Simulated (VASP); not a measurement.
# Hg3Pt (P1) in VASP: further runs, part 3 of 3

VASP 6.6.1. The steps go on from the part before.

**5. Single point, LDA**

Input file INCAR:

```
  ALGO = Normal
  EDIFF = 1E-6
  ENCUT = 500
  GGA = CA
  GGA_COMPAT = False
  ISIF = 2
  ISMEAR = 1
  LASPH = True
  LCHARG = False
  LREAL = False
  LWAVE = False
  NBANDS = 31
  NELM = 120
  PREC = Accurate
  SIGMA = 0.1
```

Input file KPOINTS:

```
k-points
0
Gamma
  3 3 3
```

Input file POSCAR:

```
Hg3Pt
1.0
    4.3442210000      0.0000000000      0.0000000000
    0.0000000000      4.3442210000      0.0000000000
    0.0000000000      0.0000000000      4.3442210000
Hg Pt
3 1
Direct
    0.0025648011      0.5055858968      0.4932815865
    0.4941150100     -0.0026616700      0.4979875043
    0.5054343471      0.4964389252      0.0105311881
   -0.0021738492      0.0006548288     -0.0018511081
```

Potentials or basis: VASP PAW LDA potentials, release 64 (Hg, Pt).

The run is started by

```console
> cat potpaw_LDA.64/Hg/POTCAR potpaw_LDA.64/Pt/POTCAR > POTCAR
> mpirun -np 1 vasp_std > vasp.out
```

OUTCAR:

```text
EDIFF = 1E-6
   ENCUT = 500
   GGA = CA
   ISIF = 2
   ISMEAR = 1
   LASPH = True
   LREAL = False
   NELM = 120
   PREC = Accurate

 ion  position               nearest neighbor table
   1  0.003  0.506  0.493-   3 3.01   2 3.02   3 3.03   4 3.04   2 3.07   4 3.07   4 3.07   2 3.07
                             4 3.10   3 3.12   2 3.12   3 3.13
   2  0.494  0.997  0.498-   1 3.02   3 3.03   3 3.04   4 3.06   4 3.06   1 3.07   1 3.07   4 3.08
                             4 3.08   3 3.11   3 3.11   1 3.12
   3  0.505  0.496  0.011-   1 3.01   1 3.03   2 3.03   4 3.04   2 3.04   4 3.06   4 3.08   2 3.11
                             4 3.11   2 3.11   1 3.12   1 3.13
   4  0.998  0.001  0.998-   3 3.04   1 3.04   2 3.06   2 3.06   3 3.06   1 3.07   1 3.07   2 3.08
                             3 3.08   2 3.08   1 3.10   3 3.11

  LATTYP: Found a simple cubic cell.
 ALAT       =     4.3442210000

  Lattice vectors:

 A1 = (   4.3442210000,   0.0000000000,   0.0000000000)
 A2 = (   0.0000000000,   4.3442210000,   0.0000000000)
 A3 = (   0.0000000000,   0.0000000000,   4.3442210000)

Analysis of symmetry for initial positions (statically):
[... 164 lines left out ...]
  energy without entropy =       -9.86038613  energy(sigma->0) =       -9.85861783

 E-fermi :   4.0424     XC(G=0): -11.9591

 val. band max:        3.9640715071   @ k =  -0.3333  -0.3333   0.3333
 cond. band min:       4.3067447568   @ k =   0.0000   0.0000   0.0000
 fundamental gap:      0.3426732497
 Fermi energy:         4.0423515082

 k-point     1 :       0.0000    0.0000    0.0000
  band No.  band energies     occupation
      1      -5.3981      2.00000
      2      -4.1979      2.00000
      3      -3.9404      2.00000
      4      -3.9392      2.00000
      5      -3.9362      2.00000
      6      -3.6794      2.00000
[... 465 lines left out ...]
     30      14.7327      0.00000
     31      15.5302      0.00000

------------------------ aborting loop because EDIFF is reached ----------------------------------------

  FORCE on cell =-STRESS in cart. coord.  units (eV):
  Direction    XX          YY          ZZ          XY          YZ          ZX
  --------------------------------------------------------------------------------------
  -------------------------------------------------------------------------------------
  Total       -4.8042151     -4.8205142     -4.8289106      0.0104923     -0.0020396      0.0084892
  in kB      -93.8852346    -94.2037565    -94.3678411      0.2050425     -0.0398590      0.1658982
  external PRESSURE =     -94.1522774 kB  Pullay stress =       0.0000000 kB

 VOLUME and BASIS-vectors are now :
 -----------------------------------------------------------------------------
  energy-cutoff  :      500.00
  volume of cell :       81.99
      direct lattice vectors                 reciprocal lattice vectors
     4.344221000  0.000000000  0.000000000     0.230190867  0.000000000  0.000000000
     0.000000000  4.344221000  0.000000000     0.000000000  0.230190867  0.000000000
     0.000000000  0.000000000  4.344221000     0.000000000  0.000000000  0.230190867

 POSITION                                       TOTAL-FORCE (eV/Angst)
 -----------------------------------------------------------------------------------
      0.01114      2.19638      2.14292        -0.023698     -0.034303      0.123226
      2.14654      4.33266      2.16337         0.027920      0.045090      0.118073
      2.19572      2.15664      0.04575         0.016021     -0.025569     -0.186365
      4.33478      0.00284      4.33618        -0.020243      0.014782     -0.054934
 -----------------------------------------------------------------------------------
    total drift:                                0.000206     -0.000142     -0.000273

  FREE ENERGIE OF THE ION-ELECTRON SYSTEM (eV)
  ---------------------------------------------------
  free  energy   TOTEN  =        -9.8577336850 eV

  energy  without entropy=       -9.8603861347  energy(sigma->0) =       -9.85861783
```

OSZICAR:

```text
N       E                     dE             d eps       ncg     rms          rms(c)
DAV:   1     0.372454870917E+03    0.37245E+03   -0.22969E+04   876   0.141E+03
DAV:   2     0.884098103098E+00   -0.37157E+03   -0.35139E+03   917   0.376E+02
DAV:   3    -0.105288074694E+02   -0.11413E+02   -0.11276E+02  1050   0.722E+01
DAV:   4    -0.105853226515E+02   -0.56515E-01   -0.56505E-01   931   0.465E+00
DAV:   5    -0.105857436258E+02   -0.42097E-03   -0.42097E-03  1022   0.441E-01    0.114E+01
DAV:   6    -0.998167720054E+01    0.60407E+00   -0.19702E+00   986   0.136E+01    0.965E+00
DAV:   7    -0.989566257531E+01    0.86015E-01   -0.57707E-01   882   0.411E+00    0.509E+00
DAV:   8    -0.986017741827E+01    0.35485E-01   -0.11160E-01   966   0.250E+00    0.130E+00
DAV:   9    -0.985789504502E+01    0.22824E-02   -0.15175E-02   959   0.125E+00    0.204E-01
DAV:  10    -0.985774305268E+01    0.15199E-03   -0.46334E-04   980   0.127E-01    0.104E-01
DAV:  11    -0.985773387151E+01    0.91812E-05   -0.67895E-05  1001   0.591E-02    0.875E-03
DAV:  12    -0.985773368499E+01    0.18652E-06   -0.29899E-06   784   0.147E-02
   1 F= -.98577337E+01 E0= -.98586178E+01  d E =0.265245E-02
```

stdout:

```text
POSCAR found type information on POSCAR HgPt
 POSCAR found :  2 types and       4 ions
 scaLAPACK will be used
 LDA part: xc-table for (Slater(with rela. corr.)+CA(PZ))
 , standard interpolation
 POSCAR, INCAR and KPOINTS ok, starting setup
 FFT: planning ... GRIDC
 FFT: planning ... GRID_SOFT
 FFT: planning ... GRID
 WAVECAR not read
 entering main loop
```

It took 16 s on 1 thread of Intel Xeon 8481C, shared host; peak memory 0.17 GiB.

Results:

| Quantity | Value |
| --- | --- |
| Free energy | -9.8577 eV |
| Pressure | -9.4 GPa |
| Largest force | 0.189 eV/Å |
| Band gap on the k mesh | zero (bands 23 and 24 overlap by 1.67 eV) |

Forces on the atoms (eV/Å):
```
Hg  -0.024 -0.034  0.123
Hg   0.028  0.045  0.118
Hg   0.016 -0.026 -0.186
Pt  -0.020  0.015 -0.055
```

Levels at points of the mesh, in eV from the Fermi level:
```
           k point  band 21  band 22  band 23  band 24  band 25  band 26
(0.00, 0.00, 0.00)    -0.94     0.26     0.27     0.28     2.49     2.50
```

Caveat: the k points lie up to 0.48 Å⁻¹ apart, too coarse for converged energies and pressures of a metal; spin-orbit coupling is left out, which moves the levels of the heavy elements.

**6. Overview**

```tsv
cell	gap on the mesh (eV)	pressure (GPa)	largest force (eV/Å)
as given, atomic positions A	none	-9.5	0.08
as given, atomic positions B	none	-9.4	0.17
as given, atomic positions C	none	-9.4	0.23
as given, atomic positions D	none	-9.4	0.19
```

Alike in all rows: task single point; level LDA; potentials or basis VASP PAW LDA potentials, release 64 (Hg, Pt); no spin polarisation; k mesh 3 × 3 × 3; cutoff (eV) 500; smearing methfessel-paxton 0.1 eV.

Caveats: all runs use coarse meshes; spin-orbit coupling is left out, which moves the levels of the heavy elements.

Absolute energies hang on the potentials; compare differences alone.

The gap in the log of VASP goes by the Fermi energy; the results here count the filled bands.